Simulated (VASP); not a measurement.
Wanted: the native input for a VASP 6.6.1 run.

| Item | Value |
| --- | --- |
| Task | single point |
| Functional | LDA |
| Potentials or basis | VASP PAW LDA potentials, release 64 (As) |
| Cutoff | 500 eV |
| k mesh | 13 × 13 × 13 |
| Occupations | fermi-dirac, width 0.05 eV |
| Spin | no spin polarisation |
| Dipole correction | no |
| Further INCAR settings | ALGO = Normal; EDIFF = 1e-06; NBANDS = 8 |

The structure of As lies in POSCAR:

```
As
1.0
    2.6586203777      0.0000000000      0.0000000000
    0.0000000000      2.6586203777      0.0000000000
    0.0000000000      0.0000000000      2.7961086653
As
1
Direct
    0.5000000000      0.5000000000      0.5000000000
```

The input as run:

INCAR

```
SYSTEM = As
PREC = Accurate
ENCUT = 500
EDIFF = 1E-6
ISMEAR = -1
SIGMA = 0.05
LREAL = .False.
LASPH = .True.
NELM = 120
ALGO = Normal
ISIF = 2
LWAVE = .False.
LCHARG = .False.
NBANDS = 8
GGA_COMPAT = .False.
```

KPOINTS

```
Automatic mesh
0
Gamma
  13 13 13
  0 0 0
```

Potentials or basis: VASP PAW LDA potentials, release 64 (As).

Command:

```sh
$ cat potpaw_LDA.64/As/POTCAR > POTCAR
$ mpirun -np 1 vasp_std > vasp.out
```

Results of the run:

```json
{"Pressure": "-2.2 GPa", "Band gap on the k mesh": "zero (an odd number of electrons rules out a gap without spin polarisation)"}
```

Caveat: the stress differs along the axes, from -8 to 1 GPa; an odd number of electrons without spin polarisation forces a metal; a magnetic or distorted state may lie lower.

Run time: 9.9 s on 1 thread of AMD EPYC 7R13 Processor (Zen 3) (shared host), peak memory 0.1 GiB.
